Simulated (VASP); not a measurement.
The system is SrLi2CaP2.

```
Li Sr Ca P
1.0
     4.32268    0.00000    0.00000
     0.00000    4.32268    0.00000
     0.00000    0.00000    6.92812
Li Sr Ca P
2 1 1 2
Direct
  0.00000 0.50000 0.00000
  0.50000 0.00000 0.00000
  0.50000 0.50000 0.50000
  0.50000 0.50000 0.00000
  0.00000 0.00000 0.22441
  0.00000 0.00000 0.77559
```

The cell was generated, and may not be a known phase.

| Quantity | Value |
| --- | --- |
| Program | VASP 6.6.1 |
| Task | relaxation of cell and atoms |
| Functional | PBE |
| Potentials or basis | VASP PAW PBE potentials, release 64 (Li_sv, Sr_sv, Ca_sv, P) |
| Cutoff | 600 eV |
| k mesh | 10 × 10 × 6 |
| Occupations | gaussian, width 0.1 eV |
| Spin | no spin polarisation |

At the start: pressure 0.0 GPa; volume 21.58 Å³/atom.

Question: How do energy, volume and symmetry change on relaxing?

Answer: Over 12 steps the energy falls by 11.0 meV/atom and the volume is 21.90 Å³/atom (+1.5 %); space group P4/mmm (No. 123, to 0.1 Å) before and after.

Step by step:
| step | energy change (eV) | largest force (eV/Å) | pressure (GPa) | volume (Å³) |
| --- | --- | --- | --- | --- |
| 1 | 0.0000 | 0.0910 | 0.04 | 129.46 |
| 2 | -0.0071 | 0.0889 | 0.06 | 129.55 |
| 3 | -0.0344 | 0.1086 | 0.14 | 129.79 |
| 4 | -0.0540 | 0.1076 | 0.37 | 130.10 |
| 5 | -0.0633 | 0.0371 | 0.25 | 129.98 |
| 6 | -0.0650 | 0.0132 | 0.29 | 130.03 |
| 7 | -0.0650 | 0.0035 | 0.28 | 130.02 |
| 8 | -0.0659 | 0.0093 | -0.07 | 131.76 |
| 9 | -0.0661 | 0.0059 | 0.03 | 131.25 |
| 10 | -0.0662 | 0.0191 | -0.01 | 131.48 |
| 11 | -0.0662 | 0.0150 | 0.00 | 131.41 |
| 12 | -0.0662 | 0.0088 | 0.01 | 131.43 |

Final structure:
```cif
data_structure
_symmetry_space_group_name_H-M 'P 1'
_symmetry_Int_Tables_number 1
_cell_length_a 4.4457
_cell_length_b 4.4457
_cell_length_c 6.6496
_cell_angle_alpha 90.000
_cell_angle_beta 90.000
_cell_angle_gamma 90.000
_cell_volume 131.43
loop_
_atom_site_label
_atom_site_type_symbol
_atom_site_fract_x
_atom_site_fract_y
_atom_site_fract_z
_atom_site_occupancy
Li1 Li 0.00000 0.50000 0.00000 1
Li2 Li 0.50000 0.00000 0.00000 1
Sr1 Sr 0.50000 0.50000 0.50000 1
Ca1 Ca 0.50000 0.50000 0.00000 1
P1 P 0.00000 0.00000 0.21901 1
P2 P 0.00000 0.00000 0.78099 1
```

Caveat: the cutoff is under 1.25 times the usual one of these potentials, so pressure, stress and relaxed cells hold a basis-set (Pulay) error.

Time and hardware: the PBE cell relaxation behind this (6 atoms in its input) took 13 min of wall time on one MPI rank of AMD EPYC 9R45 (Zen 5). Launch command: `mpirun -np 1 vasp_std > vasp.out`. The host was shared, so the time is rough.
